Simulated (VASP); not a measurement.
Here is a VASP 6.6.1 calculation.

The input INCAR:

```
SYSTEM = W3Br
PREC     = Accurate       ! precision mode
ENCUT    = 500            ! plane-wave cutoff, eV
EDIFF    = 1E-6           ! SCF threshold, eV
ISMEAR   = 0              ! smearing method
SIGMA    = 0.2            ! smearing width, eV
LREAL    = .False.        ! projectors in reciprocal space
LASPH    = .True.         ! aspherical terms in the spheres
NELM     = 120            ! most SCF steps
ALGO     = Normal         ! electronic algorithm
ISIF     = 2              ! what is computed and relaxed
LWAVE    = .False.        ! write WAVECAR
LCHARG   = .False.        ! write CHGCAR
GGA      = PE             ! functional
NBANDS   = 59             ! bands
GGA_COMPAT= .False.
```

The input KPOINTS:

```
regular mesh
0
Gamma
  3 3 3
  0 0 0
```

Contents of POSCAR:

```
W3Br
1.0
    5.1170639495      0.0000000000      0.0000000000
    0.0000000000      5.1170639495      0.0000000000
    0.0000000000      0.0000000000      5.1170639495
W Br
6 2
Direct
    0.0000000000      0.5000000000      0.7500000000
    0.0000000000      0.5000000000      0.2500000000
    0.5000000000      0.2500000000      0.0000000000
    0.5000000000      0.7500000000      0.0000000000
    0.2500000000      0.0000000000      0.5000000000
    0.7500000000      0.0000000000      0.5000000000
    0.5000000000      0.5000000000      0.5000000000
    0.0000000000      0.0000000000      0.0000000000
```

Potentials or basis: VASP PAW PBE potentials, release 64 (W_sv, Br).

Command:

```sh
$ cat potpaw_PBE.64/W_sv/POTCAR potpaw_PBE.64/Br/POTCAR > POTCAR
$ mpirun -np 1 vasp_std > vasp.out
```

(1) Estimate the band gap on the k mesh.

(2) What does it give for the pressure?

Results:

(1) zero (bands 49 and 50 overlap by 0.82 eV).

(2) 0.3 GPa.

Caveat: the k points lie up to 0.41 Å⁻¹ apart, too coarse for converged energies and pressures of a metal; spin-orbit coupling is left out, which moves the levels of the heavy elements.

Cost: the PBE single point behind this (8 atoms in its input) took 50 s of wall time on one MPI rank of Intel Xeon 8481C. The host was shared with other jobs.
